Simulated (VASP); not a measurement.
# SnTe in VASP: notebook

Aim: see how the results for SnTe move with the level of theory and the settings. Levels: PBE, HSE06. Tasks: single point.

Program: VASP 6.6.1. These are calculated values, not measurements. Logs are shortened: lines on timing, memory, paths and dates and some standing lists are left out, and cuts for length are marked.

**1. The cell of the first run**

The structure is tetragonal, space group I4/mmm (No. 139). The conventional cell has a = 4.510 Å, b = 4.510 Å, c = 6.634 Å, α = 90.00°, β = 90.00°, γ = 90.00°. Sn (site symmetry 4/mmm) has 6 Te at 3.19 to 3.32 Å within 4.2 Å. Within 4.2 Å of Te (site symmetry 4/mmm) lie 6 Sn at 3.19 to 3.32 Å.

**2. Single point, PBE (uniaxial z strain +4.0%)**

File INCAR:

```
PREC     = Accurate       # precision mode
ENCUT    = 500            # plane-wave cutoff, eV
EDIFF    = 1E-6           # SCF threshold, eV
ISMEAR   = -1             # smearing method
SIGMA    = 0.02           # smearing width, eV
LREAL    = False          # projectors in reciprocal space
LASPH    = True           # aspherical terms in the spheres
NELM     = 120            # most SCF steps
ALGO     = Normal         # electronic algorithm
ISIF     = 2              # what is computed and relaxed
LWAVE    = False          # write WAVECAR
LCHARG   = False          # write CHGCAR
GGA      = PE             # functional
NBANDS   = 17             # bands
GGA_COMPAT= False
```

File KPOINTS:

```
regular mesh
0
Gamma
  8 8 8
```

File POSCAR:

```
SnTe
1.0
    0.0000000000      3.1893303343      3.3169035477
    3.1893303343      0.0000000000      3.3169035477
    3.1893303343      3.1893303343      0.0000000000
Sn Te
1 1
Direct
    0.0000000000      0.0000000000      0.0000000000
    0.5000000000      0.5000000000      0.5000000000
```

Potentials or basis: VASP PAW PBE potentials, release 64 (Sn_d, Te).

On the command line:

```
$ cat potpaw_PBE.64/Sn_d/POTCAR potpaw_PBE.64/Te/POTCAR > POTCAR
$ mpirun -np 1 vasp_std > vasp.out
```

OUTCAR:

```text
PREC = Accurate
   ENCUT = 500
   EDIFF = 1E-6
   ISMEAR = -1
   LREAL = False
   LASPH = True
   NELM = 120
   ISIF = 2
   GGA = PE

 ion  position               nearest neighbor table
   1  0.000  0.000  0.000-   2 3.19   2 3.19   2 3.19   2 3.19   2 3.32   2 3.32
   2  0.500  0.500  0.500-   1 3.19   1 3.19   1 3.19   1 3.19   1 3.32   1 3.32

  LATTYP: Found a body centered tetragonal cell.
 ALAT       =     4.5103942137
 C/A-ratio  =     1.4707821049

  Lattice vectors:

 A1 = (  -3.1893303343,   0.0000000000,   3.3169035477)
 A2 = (   3.1893303343,   0.0000000000,   3.3169035477)
 A3 = (   0.0000000000,   3.1893303343,  -3.3169035477)

Analysis of symmetry for initial positions (statically):
=====================================================================
 Subroutine PRICEL returns:
 Original cell was already a primitive cell.

 Routine SETGRP: Setting up the symmetry group for a
 body centered tetragonal supercell.

 Subroutine GETGRP returns: Found 16 space group operations
 (whereof 16 operations were pure point group operations)
 out of a pool of 16 trial point group operations.

The static configuration has the point symmetry D_4h.

Analysis of symmetry for dynamics (positions and initial velocities):
=====================================================================
 Subroutine PRICEL returns:
 Original cell was already a primitive cell.

 Routine SETGRP: Setting up the symmetry group for a
 body centered tetragonal supercell.

 Subroutine GETGRP returns: Found 16 space group operations
 (whereof 16 operations were pure point group operations)
 out of a pool of 16 trial point group operations.

The dynamic configuration has the point symmetry D_4h.

 Subroutine INISYM returns: Found 16 space group operations
 (whereof 16 operations are pure point group operations),
 and found     1 'primitive' translations

----------------------------------------------------------------------------------------

                                     Primitive cell

  volume of cell :      67.4779

  direct lattice vectors                    reciprocal lattice vectors
     0.000000000  3.189330334  3.316903548    -0.156772723  0.156772723  0.150743003
     3.189330334  0.000000000  3.316903548     0.156772723 -0.156772723  0.150743003
     3.189330334  3.189330334  0.000000000     0.156772723  0.156772723 -0.150743003

  length of vectors
     4.601486404  4.601486404  4.510394214     0.268102268  0.268102268  0.268102268

  position of ions in fractional coordinates (direct lattice)
     0.000000000  0.000000000  0.000000000
     0.500000000  0.500000000  0.500000000

  ion indices of the primitive-cell ions
   primitive index   ion index
                 1           1
                 2           2

----------------------------------------------------------------------------------------

 KPOINTS: regular mesh

Automatic generation of k-mesh.
 Grid dimensions read from file:
 generate k-points for:    8    8    8

 Generating k-lattice:

  Cartesian coordinates                     Fractional coordinates (reciprocal lattice)
    -0.019596590  0.019596590  0.018842875     0.125000000 -0.000000000  0.000000000
     0.019596590 -0.019596590  0.018842875    -0.000000000  0.125000000  0.000000000
     0.019596590  0.019596590 -0.018842875     0.000000000  0.000000000  0.125000000

  Length of vectors
     0.033512783  0.033512783  0.033512783

  Shift w.r.t. Gamma in fractional coordinates (k-lattice)
     0.000000000  0.000000000  0.000000000

 Subroutine IBZKPT returns following result:
 ===========================================

 Found     59 irreducible k-points:

 Following reciprocal coordinates:
            Coordinates               Weight
  0.000000  0.000000  0.000000      1.000000
  0.125000 -0.000000  0.000000      8.000000
  0.250000 -0.000000  0.000000      8.000000
  0.375000 -0.000000  0.000000      8.000000
  0.500000 -0.000000  0.000000      4.000000
  0.125000  0.125000  0.000000      2.000000
[... 16 lines left out ...]
  0.250000 -0.000000  0.125000     16.000000
  0.375000  0.000000  0.125000     16.000000
 [... further k-points ...]
   k-points           NKPTS =     59   k-points in BZ     NKDIM =     59   number of bands    NBANDS=     17
   number of dos      NEDOS =    301   number of ions     NIONS =      2
   total plane-waves  NPLWV =  46656
   dimension x,y,z NGX =    36 NGY =   36 NGZ =   36
   dimension x,y,z NGXF=    72 NGYF=   72 NGZF=   72
   ions per type =               1   1
   NGX,Y,Z   is equivalent  to a cutoff of  13.01, 13.01, 13.27 a.u.
   NGXF,Y,Z  is equivalent  to a cutoff of  26.01, 26.01, 26.54 a.u.
 SYSTEM =  unknown system
   PREC   = accura    normal or accurate (medium, high low for compatibility)
   ISTART =      0    job   : 0-new  1-cont  2-samecut
   ICHARG =      2    charge: 1-file 2-atom 10-const
   ISPIN  =      1    spin polarized calculation?
   LNONCOLLINEAR =      F non collinear calculations
   LSORBIT =      F    spin-orbit coupling
   LASPH  =      T    aspherical Exc in radial PAW
   ENCUT  =  500.0 eV  36.75 Ry    6.06 a.u.   8.39  8.39  8.22*2*pi/ulx,y,z
   NELM   =    120;   NELMIN=  2; NELMDL= -5     # of ELM steps
   EDIFF  = 0.1E-05   stopping-criterion for ELM
   LREAL  =      F    real-space projection
   EDIFFG = 0.1E-04   stopping-criterion for IOM
   NSW    =      0    number of steps for IOM
   IBRION =     -1    ionic relax: 0-MD 1-quasi-New 2-CG
   NFREE  =      0    steps in history (QN), initial steepest desc. (CG)
   ISIF   =      2    stress and relaxation
   ISYM   =      2    0-nonsym 1-usesym 2-fastsym
   POTIM  = 0.5000    time-step for ionic-motion
   TEBEG  =    0.0;   TEEND  =   0.0 temperature during run
   PSTRESS=    0.0 pullay stress
   NELECT =      20.0000    total number of electrons
   NUPDOWN=      -1.0000    fix difference up-down
   EMIN   =  10.00;   EMAX   =-10.00  energy-range for DOS
   EFERMI =   0.00;   METHOD = LEGACY
   ISMEAR =    -1;   SIGMA  =   0.02  broadening in eV -4-tet -1-fermi 0-gaus
   EFERMI_NEDOS =   21; number of points for ismear=-14 and -15
   IALGO  =     38    algorithm
   IMIX   =      4    mixing-type and parameters
     AMIX     =   0.40;   BMIX     =  1.00
     AMIX_MAG =   1.60;   BMIX_MAG =  1.00
  volume/ion in A,a.u.               =      33.74       227.68
  Fermi-wavevector in a.u.,A,eV,Ry     =   1.091518  2.062670 16.210137  1.191411
  Thomas-Fermi vector in A             =   2.227765
   LORBIT       =      0    0 simple, 1 ext, 2 COOP (PROOUT), +10 PAW based schemes
   GGA     = PE    functional components
   LHFCALC =     F    Hartree Fock is set to
   AEXX    =    0.0000 exact exchange contribution
   IVDW    =     0    specifies the selected vdW correction
   LEPSILON=     F    determine dielectric tensor
   LRPA    =     F    only Hartree local field effects (RPA)
 non-spin polarized calculation
  energy-cutoff  :      500.00
  volume of cell :       67.48
 maximum number of plane-waves:      1733
 NGX is ok and might be reduce to    36

 number of electron      20.0000000 magnetization

 Free energy of the ion-electron system (eV)
  ---------------------------------------------------
  ext. energy  EPLUGINS =         0.00000000
  ---------------------------------------------------
  free energy    TOTEN  =        -7.53903465 eV

  energy without entropy =       -7.53869716  energy(sigma->0) =       -7.53886591

 E-fermi :   6.0381     XC(G=0):  -9.1561

 val. band max:        6.0140253024   @ k =   0.5000  -0.0000   0.0000
 cond. band min:       6.0622256456   @ k =   0.5000  -0.0000   0.0000
 fundamental gap:      0.0482003433
 Fermi energy:         6.0381254893

 k-point     1 :       0.0000    0.0000    0.0000
  band No.  band energies     occupation
      1     -15.8532      2.00000
      2     -15.8460      2.00000
      3     -15.8460      2.00000
      4     -15.8335      2.00000
      5     -15.8310      2.00000
      6      -6.2311      2.00000
[... 9 lines left out ...]
     16      11.0252      0.00000
     17      12.4092      0.00000

 k-point     2 :       0.1250   -0.0000    0.0000
  band No.  band energies     occupation
      1     -15.8534      2.00000
      2     -15.8458      2.00000
      3     -15.8455      2.00000
      4     -15.8340      2.00000
      5     -15.8304      2.00000
      6      -6.1144      2.00000
[... 9 lines left out ...]
     16      11.3068      0.00000
     17      13.2116      0.00000

 k-point     3 :       0.2500   -0.0000    0.0000
  band No.  band energies     occupation
      1     -15.8540      2.00000
      2     -15.8452      2.00000
      3     -15.8445      2.00000
      4     -15.8350      2.00000
      5     -15.8289      2.00000
      6      -5.7893      2.00000
[... 9 lines left out ...]
     16      12.1007      0.00000
     17      14.9379      0.00000

 k-point     4 :       0.3750   -0.0000    0.0000
  band No.  band energies     occupation
      1     -15.8548      2.00000
      2     -15.8445      2.00000
      3     -15.8439      2.00000
      4     -15.8355      2.00000
      5     -15.8272      2.00000
      6      -5.3640      2.00000
[... 9 lines left out ...]
     16      13.4166      0.00000
     17      15.8613      0.00000
[... 343 lines left out ...]
      1     -15.8530      2.00000
      2     -15.8464      2.00000
      3     -15.8451      2.00000
      4     -15.8348      2.00000
      5     -15.8297      2.00000
      6      -6.0693      2.00000
[... 9 lines left out ...]
     16      11.8491      0.00000
     17      12.6150      0.00000

 k-point    23 :       0.2500   -0.0000    0.1250
  band No.  band energies     occupation
      1     -15.8531      2.00000
      2     -15.8464      2.00000
      3     -15.8441      2.00000
      4     -15.8360      2.00000
      5     -15.8281      2.00000
      6      -5.8089      2.00000
[... 9 lines left out ...]
     16      12.6802      0.00000
     17      13.6176      0.00000

 k-point    24 :       0.3750    0.0000    0.1250
  band No.  band energies     occupation
      1     -15.8538      2.00000
      2     -15.8456      2.00000
      3     -15.8435      2.00000
      4     -15.8368      2.00000
      5     -15.8264      2.00000
      6      -5.4101      2.00000
[... 9 lines left out ...]
     16      13.9614      0.00000
     17      15.2386      0.00000

 [... further k-points ...]

------------------------ aborting loop because EDIFF is reached ----------------------------------------

  FORCE on cell =-STRESS in cart. coord.  units (eV):
  Direction    XX          YY          ZZ          XY          YZ          ZX
  --------------------------------------------------------------------------------------
  -------------------------------------------------------------------------------------
  Total        0.1628171      0.1628171     -1.3458333      0.0000000      0.0000000     -0.0000000
  in kB        3.8658823      3.8658823    -31.9550870      0.0000000      0.0000000     -0.0000000
  external PRESSURE =      -8.0744408 kB  Pullay stress =       0.0000000 kB

 VOLUME and BASIS-vectors are now :
 -----------------------------------------------------------------------------
  energy-cutoff  :      500.00
  volume of cell :       67.48
      direct lattice vectors                 reciprocal lattice vectors
     0.000000000  3.189330334  3.316903548    -0.156772723  0.156772723  0.150743003
     3.189330334  0.000000000  3.316903548     0.156772723 -0.156772723  0.150743003
     3.189330334  3.189330334  0.000000000     0.156772723  0.156772723 -0.150743003

 POSITION                                       TOTAL-FORCE (eV/Angst)
 -----------------------------------------------------------------------------------
      0.00000      0.00000      0.00000         0.000000      0.000000     -0.000000
      3.18933      3.18933      3.31690        -0.000000     -0.000000      0.000000
 -----------------------------------------------------------------------------------
    total drift:                               -0.000000      0.000000      0.000000

  FREE ENERGIE OF THE ION-ELECTRON SYSTEM (eV)
  ---------------------------------------------------
  free  energy   TOTEN  =        -7.5390346526 eV

  energy  without entropy=       -7.5386971619  energy(sigma->0) =       -7.53886591
```

It took 73 s on 1 thread of Intel Xeon (Emerald Rapids), shared host; peak memory 0.24 GiB.

Results:

| Quantity | Value |
| --- | --- |
| Free energy | -7.5390 eV |
| Pressure | -0.8 GPa |
| Band gap on the k mesh | 0.05 eV |

Levels at points of the mesh, in eV from the valence-band top:
```tsv
k point	band 8	band 9	band 10	band 11	band 12	band 13
(0.00, 0.00, 0.00)	-2.04	-2.04	-1.66	2.66	3.51	3.51
(0.50, 0.00, 0.00)	-1.65	-1.55	0.00	0.05	0.49	0.58
(0.50, 0.50, 0.00)	-4.97	-3.31	-3.31	2.56	4.71	4.71
(0.50, 0.00, 0.50)	-5.06	-3.59	-3.17	2.47	4.08	5.02
```

Caveat: the cell differs from its parent crystal (uniaxial z strain +4.0%); semilocal functionals underestimate gaps, and a narrow one can read as zero; spin-orbit coupling is left out, which moves the levels of the heavy elements.

**3. Single point, PBE (strain along [111] +2.0%)**

File INCAR:

```
PREC     = Accurate       # precision mode
ENCUT    = 500            # plane-wave cutoff, eV
EDIFF    = 1E-6           # SCF threshold, eV
ISMEAR   = -1             # smearing method
SIGMA    = 0.02           # smearing width, eV
LREAL    = F              # projectors in reciprocal space
LASPH    = T              # aspherical terms in the spheres
NELM     = 120            # most SCF steps
ALGO     = Normal         # electronic algorithm
ISIF     = 2              # what is computed and relaxed
LWAVE    = F              # write WAVECAR
LCHARG   = F              # write CHGCAR
GGA      = PE             # functional
NBANDS   = 17             # bands
GGA_COMPAT= F
```

File KPOINTS:

```
Automatic mesh
0
Gamma
  8 8 8
```

File POSCAR:

```
SnTe
1.0
    0.0425244045      3.2318547388      3.2318547388
    3.2318547388      0.0425244045      3.2318547388
    3.2318547388      3.2318547388      0.0425244045
Sn Te
1 1
Direct
    0.0000000000      0.0000000000      0.0000000000
    0.5000000000      0.5000000000      0.5000000000
```

Potentials or basis: VASP PAW PBE potentials, release 64 (Sn_d, Te).

On the command line:

```
$ cat potpaw_PBE.64/Sn_d/POTCAR potpaw_PBE.64/Te/POTCAR > POTCAR
$ mpirun -np 1 vasp_std > vasp.out
```

Run time: 73 s. Hardware: 1 thread of Intel Xeon 8481C, shared host; peak memory 0.24 GiB.

The run converged. Its results:

* Free energy: -7.5624 eV
* Pressure: -0.3 GPa
* Band gap on the k mesh: zero (bands 10 and 11 overlap by 0.08 eV)

Stress tensor (GPa, compression positive):
```
-0.25 -0.18 -0.18
-0.18 -0.25 -0.18
-0.18 -0.18 -0.25
```

Levels at points of the mesh, in eV from the Fermi level:
| k point | band 8 | band 9 | band 10 | band 11 | band 12 | band 13 |
| --- | --- | --- | --- | --- | --- | --- |
| (0.00, 0.00, 0.00) | -2.10 | -1.93 | -1.93 | 3.21 | 3.21 | 3.28 |
| (0.50, 0.00, 0.00) | -1.72 | -1.65 | -0.05 | 0.01 | 0.40 | 0.47 |
| (0.50, 0.50, 0.00) | -5.18 | -3.53 | -3.40 | 2.40 | 4.63 | 4.68 |
| (0.50, 0.50, 0.50) | -1.60 | -1.60 | 0.09 | 0.15 | 0.54 | 0.54 |

Caveat: the cell differs from its parent crystal (strain along [111] +2.0%); semilocal functionals underestimate gaps, and a narrow one can read as zero; spin-orbit coupling is left out, which moves the levels of the heavy elements.

**4. Single point, HSE06**

This run uses another cell than the first one, of 32.44 Å³/atom.

File POSCAR:

```
SnTe
1.0
    0.0000000000      3.1893303343      3.1893303343
    3.1893303343      0.0000000000      3.1893303343
    3.1893303343      3.1893303343      0.0000000000
Sn Te
1 1
Direct
    0.0000000000      0.0000000000      0.0000000000
    0.5000000000      0.5000000000      0.5000000000
```

File INCAR.step1:

```
  PREC = Accurate
  ENCUT = 520
  EDIFF = 1E-5
  ISMEAR = -1
  SIGMA = 0.02
  LREAL = F
  LASPH = T
  NELM = 100
  ALGO = Normal
  ISIF = 2
  LWAVE = T
  NBANDS = 17
  GGA = PE
```

File INCAR.step2:

```
  PREC = Accurate
  ENCUT = 520
  EDIFF = 1E-6
  ISMEAR = -1
  SIGMA = 0.02
  LREAL = F
  LASPH = T
  NELM = 100
  ALGO = Normal
  ISIF = 2
  LWAVE = F
  LCHARG = T
  GGA = PE
  LHFCALC = T
  HFSCREEN = 0.2079
  PRECFOCK = Normal
  LELF = T
  LVHAR = T
  NBANDS = 17
  ISTART = 1
```

File KPOINTS:

```
Automatic mesh
0
Gamma
  6 6 6
```

On the command line:

```
$ cat potpaw_PBE.64/Sn_d/POTCAR potpaw_PBE.64/Te/POTCAR > POTCAR
$ cp INCAR.step1 INCAR
$ mpirun -np 1 vasp_std > vasp.out
$ cp INCAR.step2 INCAR
$ mpirun -np 1 vasp_std > vasp.out
```

Run time: 2.7 h. Hardware: 1 thread of Oxide Virtual Turin-like, shared host; peak memory 0.32 GiB.

It converged, with:

* Free energy: -9.0301 eV
* Pressure: -0.5 GPa
* Band gap on the k mesh: 0.20 eV

Levels at points of the mesh, in eV from the valence-band top:
```
           k point  band 7  band 8  band 9  band 10  band 11  band 12  band 13  band 14
(0.00, 0.00, 0.00)   -5.24   -2.44   -2.44    -2.44     3.80     3.80     3.80     5.22
(0.50, 0.00, 0.00)   -9.15   -2.10   -2.10     0.00     0.20     0.60     0.60     8.31
(0.50, 0.50, 0.00)   -7.13   -6.09   -4.13    -4.13     2.56     5.41     5.41     6.89
```

Caveat: the PAW data sets were made with another functional, which shifts forces and pressure a little; spin-orbit coupling is left out, which moves the levels of the heavy elements.

**5. Summary**

| level | cell | k mesh | cutoff (eV) | grid for exact exchange (PRECFOCK) | share of exact exchange | screening parameter | gap on the mesh (eV) | pressure (GPa) |
| --- | --- | --- | --- | --- | --- | --- | --- | --- |
| PBE | a = 4.601, b = 4.601, c = 4.510 Å, angles 60.7, 60.7, 58.7°, 2 atoms | 8 × 8 × 8 | 500 | - | - | - | 0.05 | -0.8 |
| PBE | a = 4.571 Å, angles 59.1°, 2 atoms | 8 × 8 × 8 | 500 | - | - | - | none | -0.3 |
| HSE06 | a = 4.510 Å, angles 60.0°, 2 atoms | 6 × 6 × 6 | 520 | Normal | 0.25 | 0.2079 1/Å | 0.20 | -0.5 |

Alike in all rows: task single point; potentials or basis VASP PAW PBE potentials, release 64 (Sn_d, Te); no spin polarisation; smearing fermi-dirac 0.02 eV.

Caveats: spin-orbit coupling is left out, which moves the levels of the heavy elements; semilocal functionals underestimate gaps, and a narrow one can read as zero (at least some runs); the PAW data sets were made with another functional, which shifts forces and pressure a little (at least some runs).

Absolute energies hang on the potentials; compare differences alone.

The gap in the log of VASP goes by the Fermi energy; the results here count the filled bands.